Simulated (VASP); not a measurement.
Set up this calculation in VASP 6.6.1, as the native input.

| Property | Result |
| --- | --- |
| Task | single point |
| Functional | PBE |
| Potentials or basis | VASP PAW PBE potentials, release 64 (Zn, S) |
| Cutoff | 500 eV |
| k mesh | 10 × 10 × 10 |
| Occupations | gaussian, width 0.02 eV |
| Spin | non-collinear spin, zero start, spin-orbit coupling |
| Starting moments | [[0.0, 0.0, 0.0], [0.0, 0.0, 0.0]] μB |
| Dipole correction | no |
| Further INCAR settings | ALGO = Normal; EDIFF = 1e-06; NBANDS = 30 |

The structure of ZnS lies in POSCAR:

```
ZnS
1.0
    0.0000000000      2.6850000000      2.6850000000
    2.6850000000      0.0000000000      2.6850000000
    2.6850000000      2.6850000000      0.0000000000
Zn S
1 1
Direct
    0.0000000000      0.0000000000      0.0000000000
    0.2500000000      0.2500000000      0.2500000000
```

One way to write it, as run:

INCAR

```
PREC = Accurate ; ENCUT = 500
EDIFF = 1E-6 ; ISMEAR = 0
SIGMA = 0.02 ; LREAL = F
LASPH = T ; NELM = 200
ALGO = Normal ; ISIF = 2
LWAVE = F ; LCHARG = F
LNONCOLLINEAR = T ; MAGMOM = 0 0 0 0 0 0
LORBIT = 11 ; LSORBIT = T
GGA_COMPAT = F ; LORBMOM = T
GGA = PE ; NBANDS = 30
```

KPOINTS

```
Automatic mesh
0
Gamma
  10 10 10
```

Potentials or basis: VASP PAW PBE potentials, release 64 (Zn, S).

Command:

```bash
$ cat potpaw_PBE.64/Zn/POTCAR potpaw_PBE.64/S/POTCAR > POTCAR
$ mpirun -np 1 vasp_ncl > vasp.out
```

Results of the run:

```yaml
Pressure: 3.2 GPa
Net_moment: 0.00 μB per cell
Valence_electrons_inside_the_program's_atomic_spheres: Zn 10.82; S 3.76
```

Caveat: the cell stands under pressure.

It took 120 s on 1 thread of Intel(R) Xeon(R) Processor (Emerald Rapids), on a shared host, peak memory 0.31 GiB.
